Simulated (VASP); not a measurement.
Wanted: the native input for a VASP 6.6.1 run.

- Task: single point
- Functional: LDA
- Potentials or basis: VASP PAW LDA potentials, release 64 (Si, Ru_pv)
- Cutoff: 500 eV
- k mesh: 14 × 14 × 14
- Occupations: gaussian, width 0.1 eV
- Spin: no spin polarisation
- Dipole correction: no
- Further INCAR settings: ALGO = Normal; EDIFF = 1e-06; NBANDS = 16

The structure of SiRu lies in POSCAR:

```
SiRu
1.0
    2.8929647381      0.0000000000      0.0000000000
    0.0000000000      2.8929647381      0.0000000000
    0.0000000000      0.0000000000      2.8929647381
Si Ru
1 1
Direct
    0.5000000000      0.5000000000      0.5000000000
    0.0000000000      0.0000000000      0.0000000000
```

The input as run:

INCAR

```
SYSTEM = SiRu
PREC = Accurate
ENCUT = 500
EDIFF = 1E-6
ISMEAR = 0
SIGMA = 0.1
LREAL = .FALSE.
LASPH = .TRUE.
NELM = 120
ALGO = Normal
ISIF = 2
LWAVE = .FALSE.
LCHARG = .FALSE.
GGA = CA
NBANDS = 16
GGA_COMPAT = .FALSE.
```

KPOINTS

```
Automatic mesh
0
G
  14 14 14
  0 0 0
```

Potentials or basis: VASP PAW LDA potentials, release 64 (Si, Ru_pv).

Run with:

```sh
$ cat potpaw_LDA.64/Si/POTCAR potpaw_LDA.64/Ru_pv/POTCAR > POTCAR
$ mpirun -np 1 vasp_std > vasp.out
```

It gave:

| Quantity | Value |
| --- | --- |
| Pressure | 0.8 GPa |
| Band gap on the k mesh | zero (bands 9 and 10 overlap by 0.97 eV) |

It took 20 s on 1 thread of Intel(R) Xeon(R) Platinum 8259CL CPU @ 2.50GHz (Skylake/Cascade Lake) (shared host), peak memory 0.16 GiB.
